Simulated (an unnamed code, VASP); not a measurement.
## Ta2C: VASP beside the unnamed code

```
CELL_PARAMETERS angstrom
3.50159 0.00000 0.00000
0.00000 3.50159 0.00000
0.00000 0.00000 6.50797
ATOMIC_POSITIONS crystal
Ta 0.00000 0.00000 0.00000
Ta 0.50000 0.50000 0.00000
Ta 0.00000 0.50000 0.36778
Ta 0.50000 0.00000 0.63222
C 0.00000 0.50000 0.72621
C 0.50000 0.00000 0.27379
```

Alike in both runs: functional r2SCAN; k mesh 10 × 10 × 6; occupations gaussian, width 0.1 eV; no spin polarisation.

The unnamed code relaxed the structure, and its values are those at the end. VASP's run is a single point on that final structure, the one shown.

```csv
,VASP,unnamed code
version,VASP 6.6.1,unnamed code
potentials or method,"VASP PAW PBE potentials, release 64 (Ta_pv, C)","scalar-relativistic, plane waves, PAW"
plane-wave cutoff (eV),520,500
valence electrons in the cell,52,60
```

VASP gave:

- gap on the k mesh at the Fermi level (eV): none
- pressure (GPa): 1.3
- rms of the force components (eV/Å): 0.011

**Question.** What did the unnamed code give for the same quantities?

**Answer.** gap on the k mesh at the Fermi level (eV): none; pressure (GPa): 0.0; rms of the force components (eV/Å): 0.000.

VASP's potentials were made for PBE, not for r2SCAN. A gap of «none» marks a metal or a gap that the smearing closes. VASP's potentials hold 52 valence electrons a cell and the unnamed code's 60, so a difference there can come from the potentials and not from the codes.

Neither program's run includes spin-orbit coupling.

Cost of the runs:

- unnamed code: 177 s of wall time on 1 thread of an Arm Neoverse V1, started by `dft run input.yaml --threads 1 --pin off --max-ram 3072MiB --backend cpu --events-out ev --progress --plain --runs-dir out`.

Each run was timed once on a host shared with other jobs, which can slow it. The unnamed code's time covers its whole relaxation, of 6 steps. The unnamed code was a development build.
